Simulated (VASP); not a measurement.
Wanted: the native input for a VASP 6.6.1 run.

```
Task                   : single point
Functional             : LDA
Potentials or basis    : VASP PAW LDA potentials, release 64 (Sc_sv, Tc_pv)
Cutoff                 : 500 eV
k mesh                 : 6 × 6 × 6
Occupations            : fermi-dirac, width 0.15 eV
Spin                   : no spin polarisation
Dipole correction      : no
Further INCAR settings : ALGO = Normal; EDIFF = 1e-06; NBANDS = 33
```

The structure of ScTc3 lies in POSCAR:

```
ScTc3
1.0
    0.0000000000      3.1239850000      3.1239850000
    3.1239850000      0.0000000000      3.1239850000
    3.1239850000      3.1239850000      0.0000000000
Sc Tc
1 3
Direct
    0.0000000000      0.0000000000      0.0000000000
    0.2500000000      0.2500000000      0.2500000000
    0.7500000000      0.7500000000      0.7500000000
    0.5000000000      0.5000000000      0.5000000000
```

One way to write it, as run:

INCAR

```
SYSTEM = ScTc3
ALGO = Normal ; EDIFF = 1E-6
ENCUT = 500 ; GGA_COMPAT = .FALSE.
ISIF = 2 ; ISMEAR = -1
LASPH = .TRUE. ; LCHARG = .TRUE.
LELF = .TRUE. ; LREAL = .FALSE.
LVHAR = .TRUE. ; LWAVE = .FALSE.
NBANDS = 33 ; NELM = 120
PREC = Accurate ; SIGMA = 0.15
```

KPOINTS

```
k-points
0
G
  6 6 6
  0 0 0
```

Potentials or basis: VASP PAW LDA potentials, release 64 (Sc_sv, Tc_pv).

Launch:

```bash
$ cat potpaw_LDA.64/Sc_sv/POTCAR potpaw_LDA.64/Tc_pv/POTCAR > POTCAR
$ mpirun -np 1 vasp_std > vasp.out
```

Results of the run:

| Quantity | Value |
| --- | --- |
| Pressure | -10.1 GPa |
| Band gap on the k mesh | zero (bands 25 and 26 overlap by 0.18 eV) |

Caveat: the cell stands under tension.

Wall time 23 s on 1 thread of Intel(R) Xeon(R) Processor (Emerald Rapids) (shared host), peak memory 0.16 GiB.
